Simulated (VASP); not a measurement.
TiS2, 3 atoms in the cell. The cell holds a slab with vacuum, 3 atoms: a = 3.346 Å, b = 3.346 Å, c = 30.584 Å, α = 90.00°, β = 90.00°, γ = 120.00°. 

* Program: VASP 6.6.1
* Task: single point
* Functional: PBE
* Potentials or basis: VASP PAW PBE potentials, release 64 (Ti_sv, S)
* Cutoff: 400 eV
* k mesh: 6 × 6 × 1
* Occupations: gaussian, width 0.01 eV
* Spin: no spin polarisation
* Dipole correction: yes
* Further INCAR settings: ALGO = Normal; EDIFF = 1e-06; NBANDS = 19; NELMDL = -8

Potentials or basis: VASP PAW PBE potentials, release 64 (Ti_sv, S).

Command:

```console
$ cat potpaw_PBE.64/Ti_sv/POTCAR potpaw_PBE.64/S/POTCAR > POTCAR
$ mpirun -np 1 vasp_std > vasp.out
```

Hardware: 1 thread of Intel(R) Xeon(R) Processor (Emerald Rapids), with other jobs on the host.

**Question.** Estimate the wall time of this run.

**Answer.** Run time: 2.1 min on 1 thread of Intel(R) Xeon(R) Processor (Emerald Rapids) (shared host), peak memory 0.32 GiB. Counts: scf iterations 28, k points 7.
